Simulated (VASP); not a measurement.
# BaHf2O5: single point with PBE

BaHf2O5:

```
Ba Hf O
1.0
    -2.89809    2.89809    2.88932
     2.89809   -2.89809    2.88932
     2.89809    2.89809   -2.88932
Ba Hf O
1 2 5
Cartesian
  0.0000 0.0000 2.8893
  0.0000 2.8981 0.0000
  2.8981 0.0000 0.0000
  1.4490 1.4490 1.4447
  1.4490 1.4490 -1.4447
  -1.4490 1.4490 1.4447
  1.4490 -1.4490 1.4447
  0.0000 0.0000 0.0000
```

The cell was generated, and may not be a known phase.

- Program: VASP 6.6.1
- Task: single point
- Functional: PBE
- Potentials or basis: VASP PAW PBE potentials, release 64 (Ba_sv, Hf_pv, O)
- Cutoff: 600 eV
- k mesh: 3 × 3 × 3
- Occupations: gaussian, width 0.15 eV
- Spin: no spin polarisation
- Dipole correction: no
- Further INCAR settings: ALGO = Normal; EDIFF = 1e-06; NBANDS = 40

The pressure is 0.7 GPa and the band gap on the k mesh is zero (bands 30 and 31 overlap by 1.05 eV).

Stress tensor (GPa, compression positive):
```
1.01 0.00 0.00
0.00 1.01 0.00
0.00 0.00 0.22
```

Levels at points of the mesh, in eV from the Fermi level:
| k point | band 27 | band 28 | band 29 | band 30 | band 31 | band 32 | band 33 | band 34 |
| --- | --- | --- | --- | --- | --- | --- | --- | --- |
| (0.00, 0.00, 0.00) | -1.38 | -1.31 | -1.26 | 0.29 | 0.29 | 0.29 | 0.76 | 1.01 |

It took 49 s on 1 thread of Intel(R) Xeon(R) Processor (Emerald Rapids), on a shared host, peak memory 0.25 GiB.

Caveat: the k points lie up to 0.51 Å⁻¹ apart, too coarse for converged energies and pressures of a metal; spin-orbit coupling is left out, which moves the levels of the heavy elements.
